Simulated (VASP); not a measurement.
Runs of VASP 6.6.1 on Al2O3. The structure is that of space group R3m (No. 160), or close to it. The cells are those of the table. 

| cell | gap on the mesh (eV) | pressure (GPa) | largest force (eV/Å) |
| --- | --- | --- | --- |
| a = 6.012 Å, angles 28.3°, 5 atoms | 4.62 | 10.0 | 0.28 |
| a = 6.028 Å, angles 29.2°, 5 atoms | 3.91 | (a) | 0.07 |
| a = 6.025 Å, angles 29.0°, 5 atoms | (b) | -4.0 | 0.02 |
| a = 6.015 Å, angles 28.5°, 5 atoms | (c) | 6.2 | 0.20 |
| a = 6.021 Å, angles 28.9°, 5 atoms | 4.18 | -0.8 | 0.06 |

Alike in all rows: task single point; level PBEsol+D3(BJ); potentials or basis VASP PAW PBE potentials, release 64 (Al, O); no spin polarisation; k mesh 7 × 7 × 7; cutoff (eV) 600; smearing gaussian 0.05 eV.

Problem. Estimate the missing entries.

Solution. (a) -6.9; (b) 4.04; (c) 4.47.

Caveats: the PAW data sets were made with another functional, which shifts forces and pressure a little; an odd mesh through Γ misses points on the zone boundary, where band edges can lie; the cell stands under pressure (at least some runs); the cell stands under tension (at least some runs).

Run times: 5 timed runs behind this (PBEsol+D3(BJ) single point; inputs of 5 atoms) needed 2.8 to 4 min of wall time each (median 3.6 min), on one MPI rank of AMD EPYC 7R43 (Zen 3). Launch command: `mpirun -np 1 vasp_std > vasp.out`. The hosts were shared with other jobs.
